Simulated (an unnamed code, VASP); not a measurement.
# AlB2As3 in VASP and in the unnamed code

INCAR

```
SYSTEM = AlB2As3
ALGO     = Normal         ! electronic algorithm
EDIFF    = 1E-7           ! SCF threshold, eV
EDIFFG   = -0.04          ! ionic threshold
ENCUT    = 560            ! plane-wave cutoff, eV
GGA      = PE             ! functional
GGA_COMPAT= .FALSE.      
IBRION   = 2              ! ionic algorithm
ISIF     = 3              ! what is computed and relaxed
ISMEAR   = 0              ! smearing method
LASPH    = .TRUE.         ! aspherical terms in the spheres
LCHARG   = .FALSE.        ! write CHGCAR
LREAL    = .FALSE.        ! projectors in reciprocal space
LWAVE    = .FALSE.        ! write WAVECAR
NELM     = 120            ! most SCF steps
NELMIN   = 4            
NSW      = 90             ! ionic steps
PREC     = Accurate       ! precision mode
SIGMA    = 0.1            ! smearing width, eV
```

KPOINTS

```
k-points
0
G
  4 4 4
  0 0 0
```

File POSCAR:

```
AlB2As3
1.0
    2.6212435400     -4.7349060300      0.0000000000
    2.6212435400      4.7349060300      0.0000000000
    0.0000000000      0.0000000000      4.3749208600
Al B As
1 2 3
Direct
    0.0000000000      0.0000000000      0.0000000000
    0.5000000000      0.0000000000      0.5000000000
    0.0000000000      0.5000000000      0.5000000000
    0.5000000000      0.5000000000      0.5000000000
    0.6678789900      0.3321210100      0.0000000000
    0.3321210100      0.6678789900      0.0000000000
```

Input for the unnamed code:

```yaml
crystal:
  lattice:
    - [2.62124354, -4.73490603, 0.0]
    - [2.62124354, 4.73490603, 0.0]
    - [0.0, 0.0, 4.37492086]
  atoms:
    - { symbol: Al, position: [0.0, 0.0, 0.0] }
    - { symbol: B, position: [0.5, 0.0, 0.5] }
    - { symbol: B, position: [0.0, 0.5, 0.5] }
    - { symbol: As, position: [0.5, 0.5, 0.5] }
    - { symbol: As, position: [0.66787899, 0.33212101, 0.0] }
    - { symbol: As, position: [0.33212101, 0.66787899, 0.0] }
basis:
  ecutwfc: 420
kpoints:
  mp_grid: { grid: [4, 4, 4] }
hamiltonian:
  xc: pbe
scf:
  occupations: { method: gaussian, width: 0.1 }
  lower_state_search: "off"
output:
  forces: true
  stress: true
  eigenvalues: true
relax:
  adjacent_minimum: "off"
  f_tol: 0.04
  max_steps: 70
  cell: { stress_tol: 0.4 }
```

Change from the starting cell: species swapped into the TbCo2Ni3 type (Cmmm, No. 65).

Alike in both runs: task relaxation of cell and atoms; functional PBE; k mesh 4 × 4 × 4; occupations gaussian, width 0.1 eV; no spin polarisation.

|  | VASP | unnamed code |
| --- | --- | --- |
| version | VASP 6.6.1 | unnamed code |
| potentials or method | VASP PAW PBE potentials, release 64 (Al, B, As_d) | scalar-relativistic, plane waves, PAW |
| plane-wave cutoff (eV) | 560 | 420 |
| valence electrons in the cell | 54 | 54 |

VASP gave:

```
gap on the k mesh at the Fermi level, each at its own relaxed structure (eV)  : none
relaxed volume (Å³/atom)                                                      : 16.13
relaxed length of the cell vector where the two differ most in proportion (Å) : 4.251
```

**Question.** Which values does the unnamed code return?

**Answer.** gap on the k mesh at the Fermi level, each at its own relaxed structure (eV): none; relaxed volume (Å³/atom): 16.06; relaxed length of the cell vector where the two differ most in proportion (Å): 4.165.

A gap of «none» marks a metal or a gap that the smearing closes.

Cost of the runs:

- unnamed code: 150 s of wall time on 1 thread of an Arm Neoverse V1, started by `dft run input.yaml --threads 1 --pin off --max-ram 2560MiB --backend cpu --events-out ev --progress --plain --runs-dir out`.

Each run was timed once on a shared host, so it is rough. The unnamed code's time covers its whole relaxation, of 26 steps. The unnamed code was a development build.
